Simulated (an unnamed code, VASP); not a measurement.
## BeNi: VASP beside the unnamed code

```
Be Ni
1.0
     2.58700    0.00000    0.00000
     0.00000    2.58700    0.00000
     0.00000    0.00000    2.58700
Be Ni
1 1
Direct
  0.00000 0.00000 0.00000
  0.50000 0.50000 0.50000
```

Alike in both runs: task single point; functional RPBE; k mesh 18 × 18 × 18; occupations gaussian, width 0.15 eV; no spin polarisation.

```csv
,VASP,unnamed code
version,VASP 6.6.1,unnamed code
potentials or method,"VASP PAW PBE potentials, release 64 (Be, Ni)","scalar-relativistic, plane waves, PAW"
plane-wave cutoff (eV),600,420
valence electrons in the cell,12,20
```

```tsv
	VASP	unnamed code	unnamed code less VASP
gap on the k mesh at the Fermi level (eV)	none	none	-
pressure (GPa)	10.2	10.2	+0.01
```

VASP's potentials were made for PBE, not for RPBE. A gap of «none» marks a metal or a gap that the smearing closes. With one functional, cell and mesh, what is left measures potentials, basis and numerics. VASP's potentials hold 12 valence electrons a cell and the unnamed code's 20, so a difference there can come from the potentials and not from the codes.

Cost of the runs:

|  | VASP | unnamed code |
| --- | --- | --- |
| wall time | not given | 2.9 s |
| run on | 1 core | 1 thread |
| processor | Intel Xeon (Emerald Rapids) | not recorded |
| launch command | `mpirun -np 1 vasp_std > vasp.out` | `dft run input.yaml --threads 1 --pin off --max-ram 1228MiB --backend cpu --events-out ev --progress --plain --runs-dir out` |

Each run was timed once on a host shared with other jobs, which can slow it. A time includes anything else that the run computed. The unnamed code was a development build.
